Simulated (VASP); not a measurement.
# Ni (P6_3/mmc) in VASP: single point with PBE

Aim: the single point of Ni with PBE.

Program: VASP 6.6.1. These are calculated values, not measurements. Logs are shortened: lines on timing, memory, paths and dates and some standing lists are left out, and cuts for length are marked.

## Step 1: The cell of the first run

Symmetry: P6_3/mmc, No. 194, hexagonal system. The conventional cell has a = 2.474 Å, b = 2.474 Å, c = 4.601 Å, α = 90.00°, β = 90.00°, γ = 120.00°. Ni (site symmetry -6m2) has 12 Ni at 2.47 to 2.71 Å within 3.3 Å.

This isn't the form of Ni at room conditions, which is fcc.

## Step 2: Single point, PBE

Input file POSCAR:

```
Ni
1.0
    2.4736090000      0.0000000000      0.0000000000
   -1.2368040000      2.1422100000      0.0000000000
    0.0000000000      0.0000000000      4.6007270000
Ni
2
Direct
    0.3333300000      0.6666700000      0.2500000000
    0.6666600000      0.3333300000      0.7500000000
```

Input file INCAR.step1:

```
ALGO = Normal
EDIFF = 1E-6
ENCUT = 520
GGA = PE
GGA_COMPAT = F
ISIF = 2
ISMEAR = -1
LASPH = T
LCHARG = T
LMAXMIX = 4
LORBIT = 11
LREAL = F
LWAVE = F
NBANDS = 17
NEDOS = 2001
NELM = 120
PREC = Accurate
SIGMA = 0.1
```

Input file KPOINTS.step1:

```
k-points
0
Gamma
  15 15 7
```

Input file INCAR.step2:

```
ALGO = Normal
EDIFF = 1E-6
ENCUT = 520
GGA = PE
GGA_COMPAT = F
ICHARG = 11
ISIF = 2
ISMEAR = -5
LASPH = T
LCHARG = F
LMAXMIX = 4
LORBIT = 10
LREAL = F
LWAVE = F
NBANDS = 17
NEDOS = 2001
NELM = 120
PREC = Accurate
SIGMA = 0.1
```

Input file KPOINTS.step2:

```
k-points
0
Gamma
  23 23 11
```

Potentials or basis: VASP PAW PBE potentials, release 64 (Ni).

On the command line:

```bash
> cat potpaw_PBE.64/Ni/POTCAR > POTCAR
> cp INCAR.step1 INCAR
> cp KPOINTS.step1 KPOINTS
> mpirun -np 1 vasp_std > vasp.out
> cp INCAR.step2 INCAR
> cp KPOINTS.step2 KPOINTS
> mpirun -np 1 vasp_std > vasp.out
```

OUTCAR:

```text
EDIFF = 1E-6
   ENCUT = 520
   GGA = PE
   ICHARG = 11
   ISIF = 2
   ISMEAR = -5
   LASPH = T
   LORBIT = 10
   LREAL = F
   NELM = 120
   PREC = Accurate

 ion  position               nearest neighbor table
   1  0.333  0.667  0.250-   2 2.71   2 2.71   2 2.71   2 2.71   2 2.71   2 2.71
   2  0.667  0.333  0.750-   1 2.71   1 2.71   1 2.71   1 2.71   1 2.71   1 2.71

  LATTYP: Found a hexagonal cell.
 ALAT       =     2.4736090000
 C/A-ratio  =     1.8599249113

  Lattice vectors:

 A1 = (   2.4736090000,   0.0000000000,   0.0000000000)
 A2 = (  -1.2368040000,   2.1422100000,   0.0000000000)
 A3 = (   0.0000000000,   0.0000000000,   4.6007270000)

Analysis of symmetry for initial positions (statically):
=====================================================================
 Subroutine PRICEL returns:
 Original cell was already a primitive cell.

 Routine SETGRP: Setting up the symmetry group for a
 hexagonal supercell.

 Subroutine GETGRP returns: Found  8 space group operations
 (whereof  2 operations were pure point group operations)
 out of a pool of 24 trial point group operations.

The static configuration has the point symmetry C_2 .
 The point group associated with its full space group is D_2h.

Analysis of symmetry for dynamics (positions and initial velocities):
=====================================================================
 Subroutine PRICEL returns:
 Original cell was already a primitive cell.

 Routine SETGRP: Setting up the symmetry group for a
 hexagonal supercell.

 Subroutine GETGRP returns: Found  8 space group operations
 (whereof  2 operations were pure point group operations)
 out of a pool of 24 trial point group operations.

The dynamic configuration has the point symmetry C_2 .
 The point group associated with its full space group is D_2h.

 Subroutine INISYM returns: Found  8 space group operations
 (whereof  2 operations are pure point group operations),
 and found     1 'primitive' translations

----------------------------------------------------------------------------------------

                                     Primitive cell

  volume of cell :      24.3792

  direct lattice vectors                    reciprocal lattice vectors
     2.473609000  0.000000000  0.000000000     0.404267611  0.233403727  0.000000000
    -1.236804000  2.142210000  0.000000000     0.000000000  0.466807643  0.000000000
     0.000000000  0.000000000  4.600727000     0.000000000  0.000000000  0.217356952

  length of vectors
     2.473609000  2.473610280  4.600727000     0.466807884  0.466807643  0.217356952

  position of ions in fractional coordinates (direct lattice)
     0.333330000  0.666670000  0.250000000
     0.666660000  0.333330000  0.750000000

  ion indices of the primitive-cell ions
   primitive index   ion index
                 1           1
                 2           2

----------------------------------------------------------------------------------------

 KPOINTS: k-points

Automatic generation of k-mesh.
 Grid dimensions read from file:
 generate k-points for:   23   23   11

 Generating k-lattice:

  Cartesian coordinates                     Fractional coordinates (reciprocal lattice)
     0.017576853  0.010147988  0.000000000     0.043478261  0.000000000  0.000000000
     0.000000000  0.020295984  0.000000000     0.000000000  0.043478261  0.000000000
     0.000000000  0.000000000  0.019759723     0.000000000  0.000000000  0.090909091

  Length of vectors
     0.020295995  0.020295984  0.019759723

  Shift w.r.t. Gamma in fractional coordinates (k-lattice)
     0.000000000  0.000000000  0.000000000

 TETIRR: Found  14129 inequivalent tetrahedra from    34914

 Subroutine IBZKPT returns following result:
 ===========================================

 Found    864 irreducible k-points:

 Following reciprocal coordinates:
            Coordinates               Weight
  0.000000  0.000000  0.000000      1.000000
  0.043478 -0.000000  0.000000      4.000000
  0.000000  0.043478  0.000000      2.000000
  0.086957 -0.000000  0.000000      4.000000
  0.000000  0.086957  0.000000      2.000000
  0.130435 -0.000000  0.000000      4.000000
[... 16 lines left out ...]
  0.000000  0.478261  0.000000      2.000000
  0.043478  0.043478  0.000000      4.000000
 [... further k-points ...]
   k-points           NKPTS =    864   k-points in BZ     NKDIM =    864   number of bands    NBANDS=     17
   number of dos      NEDOS =   2001   number of ions     NIONS =      2
   total plane-waves  NPLWV =  11664
   dimension x,y,z NGX =    18 NGY =   18 NGZ =   36
   dimension x,y,z NGXF=    36 NGYF=   36 NGZF=   72
   ions per type =               2
   NGX,Y,Z   is equivalent  to a cutoff of  12.10, 12.10, 13.01 a.u.
   NGXF,Y,Z  is equivalent  to a cutoff of  24.19, 24.19, 26.02 a.u.
 SYSTEM =  unknown system
   PREC   = accura    normal or accurate (medium, high low for compatibility)
   ISTART =      0    job   : 0-new  1-cont  2-samecut
   ICHARG =     11    charge: 1-file 2-atom 10-const
   ISPIN  =      1    spin polarized calculation?
   LNONCOLLINEAR =      F non collinear calculations
   LSORBIT =      F    spin-orbit coupling
   LASPH  =      T    aspherical Exc in radial PAW
   ENCUT  =  520.0 eV  38.22 Ry    6.18 a.u.   4.60  4.60  8.55*2*pi/ulx,y,z
   NELM   =    120;   NELMIN=  2; NELMDL=  0     # of ELM steps
   EDIFF  = 0.1E-05   stopping-criterion for ELM
   LREAL  =      F    real-space projection
   EDIFFG = 0.1E-04   stopping-criterion for IOM
   NSW    =      0    number of steps for IOM
   IBRION =     -1    ionic relax: 0-MD 1-quasi-New 2-CG
   NFREE  =      0    steps in history (QN), initial steepest desc. (CG)
   ISIF   =      2    stress and relaxation
   ISYM   =      2    0-nonsym 1-usesym 2-fastsym
   POTIM  = 0.5000    time-step for ionic-motion
   TEBEG  =    0.0;   TEEND  =   0.0 temperature during run
   PSTRESS=    0.0 pullay stress
   NELECT =      20.0000    total number of electrons
   NUPDOWN=      -1.0000    fix difference up-down
   EMIN   =  10.00;   EMAX   =-10.00  energy-range for DOS
   EFERMI =   0.00;   METHOD = LEGACY
   ISMEAR =    -5;   SIGMA  =   0.10  broadening in eV -4-tet -1-fermi 0-gaus
   EFERMI_NEDOS =   21; number of points for ismear=-14 and -15
   IALGO  =     38    algorithm
   IMIX   =      4    mixing-type and parameters
     AMIX     =   0.40;   BMIX     =  1.00
     AMIX_MAG =   1.60;   BMIX_MAG =  1.00
  volume/ion in A,a.u.               =      12.19        82.26
  Fermi-wavevector in a.u.,A,eV,Ry     =   1.532539  2.896079 31.955690  2.348677
  Thomas-Fermi vector in A             =   2.639731
   LORBIT       =     10    0 simple, 1 ext, 2 COOP (PROOUT), +10 PAW based schemes
   GGA     = PE    functional components
   LHFCALC =     F    Hartree Fock is set to
   AEXX    =    0.0000 exact exchange contribution
   IVDW    =     0    specifies the selected vdW correction
   LEPSILON=     F    determine dielectric tensor
   LRPA    =     F    only Hartree local field effects (RPA)
 non-spin polarized calculation
 Fermi weights with tetrahedron method with Bloechl corrections
  energy-cutoff  :      520.00
  volume of cell :       24.38
 maximum number of plane-waves:       672

 number of electron      20.0000020 magnetization

 Free energy of the ion-electron system (eV)
  ---------------------------------------------------
  ext. energy  EPLUGINS =         0.00000000
  ---------------------------------------------------
  free energy    TOTEN  =       -10.51122594 eV

  energy without entropy =      -10.51122594  energy(sigma->0) =      -10.51122594

 E-fermi :   7.6601     XC(G=0): -12.5812

 val. band max:        7.6677465694   @ k =  -0.0870  -0.4783   0.0000
 cond. band min:       7.5839445314   @ k =   0.0000   0.0000   0.0000
 fundamental gap:     -0.0838020380
 Fermi energy:         7.6601395711

 k-point     1 :       0.0000    0.0000    0.0000
  band No.  band energies     occupation
      1      -0.3998      2.00000
      2       3.4940      2.00000
      3       5.6530      2.00000
      4       6.0897      2.00000
      5       6.0898      2.00000
      6       6.2234      2.00000
[... 9 lines left out ...]
     16      32.3437      0.00000
     17      33.3034      0.00000

 k-point     2 :       0.0435   -0.0000    0.0000
  band No.  band energies     occupation
      1      -0.3331      2.00000
      2       3.5449      2.00000
      3       5.6656      2.00000
      4       6.0732      2.00000
      5       6.1180      2.00000
      6       6.2048      2.00000
[... 9 lines left out ...]
     16      31.8833      0.00000
     17      32.3339      0.00000

 k-point     3 :       0.0000    0.0435    0.0000
  band No.  band energies     occupation
      1      -0.3331      2.00000
      2       3.5449      2.00000
      3       5.6656      2.00000
      4       6.0732      2.00000
      5       6.1180      2.00000
      6       6.2048      2.00000
[... 9 lines left out ...]
     16      31.8833      0.00000
     17      32.3405      0.00000

 k-point     4 :       0.0870   -0.0000    0.0000
  band No.  band energies     occupation
      1      -0.1342      2.00000
      2       3.6929      2.00000
      3       5.6933      2.00000
      4       6.0330      2.00000
      5       6.1562      2.00000
      6       6.1655      2.00000
[... 9 lines left out ...]
     16      31.0257      0.00000
     17      31.0691      0.00000
[... 343 lines left out ...]
      1       4.0746      2.00000
      2       4.2279      2.00000
      3       4.6410      2.00000
      4       5.9234      2.00000
      5       6.2262      2.00000
      6       6.3926      2.00000
[... 9 lines left out ...]
     16      19.3803      0.00000
     17      23.8037      0.00000

 k-point    23 :       0.0000    0.4783    0.0000
  band No.  band energies     occupation
      1       4.0746      2.00000
      2       4.2279      2.00000
      3       4.6410      2.00000
      4       5.9234      2.00000
      5       6.2262      2.00000
      6       6.3926      2.00000
[... 9 lines left out ...]
     16      19.3802      0.00000
     17      23.8038      0.00000

 k-point    24 :       0.0435    0.0435    0.0000
  band No.  band energies     occupation
      1      -0.2002      2.00000
      2       3.6445      2.00000
      3       5.6861      2.00000
      4       6.0449      2.00000
      5       6.1642      2.00000
      6       6.1787      2.00000
[... 9 lines left out ...]
     16      30.2222      0.00000
     17      32.2979      0.00000

 [... further k-points ...]
[... 5 lines left out ...]
  --------------------------------------------------------------------------------------
  -------------------------------------------------------------------------------------
  Total       -1.3950886     -1.3948996     -4.4027594     -0.0000003      0.0000000      0.0000000
  in kB      -91.6838464    -91.6714259   -289.3449983     -0.0000214      0.0000000      0.0000000
  external PRESSURE =    -157.5667569 kB  Pullay stress =       0.0000000 kB

 VOLUME and BASIS-vectors are now :
 -----------------------------------------------------------------------------
  energy-cutoff  :      520.00
  volume of cell :       24.38
      direct lattice vectors                 reciprocal lattice vectors
     2.473609000  0.000000000  0.000000000     0.404267611  0.233403727  0.000000000
    -1.236804000  2.142210000  0.000000000     0.000000000  0.466807643  0.000000000
     0.000000000  0.000000000  4.600727000     0.000000000  0.000000000  0.217356952

 POSITION                                       TOTAL-FORCE (eV/Angst)
 -----------------------------------------------------------------------------------
     -0.00001      1.42815      1.15018         0.000000      0.000213      0.000000
      1.23679      0.71406      3.45055        -0.000000     -0.000213     -0.000000
 -----------------------------------------------------------------------------------
    total drift:                                0.000000      0.000000      0.000000

  FREE ENERGIE OF THE ION-ELECTRON SYSTEM (eV)
  ---------------------------------------------------
  free  energy   TOTEN  =       -10.5112259435 eV

  energy  without entropy=      -10.5112259435  energy(sigma->0) =      -10.51122594

 total charge

# of ion       s       p       d       tot
------------------------------------------
    1        0.456   0.405   8.299   9.159
    2        0.456   0.405   8.299   9.159
--------------------------------------------------
tot          0.911   0.809  16.598  18.318
```

Wall time 2.7 min (1 thread of AMD EPYC 7R13 (Zen 3), shared host); peak memory 0.38 GiB.

Results:

```yaml
Valence_electrons_inside_the_program's_atomic_spheres: Ni 9.16
```

Caveat: the run has no spin polarisation.
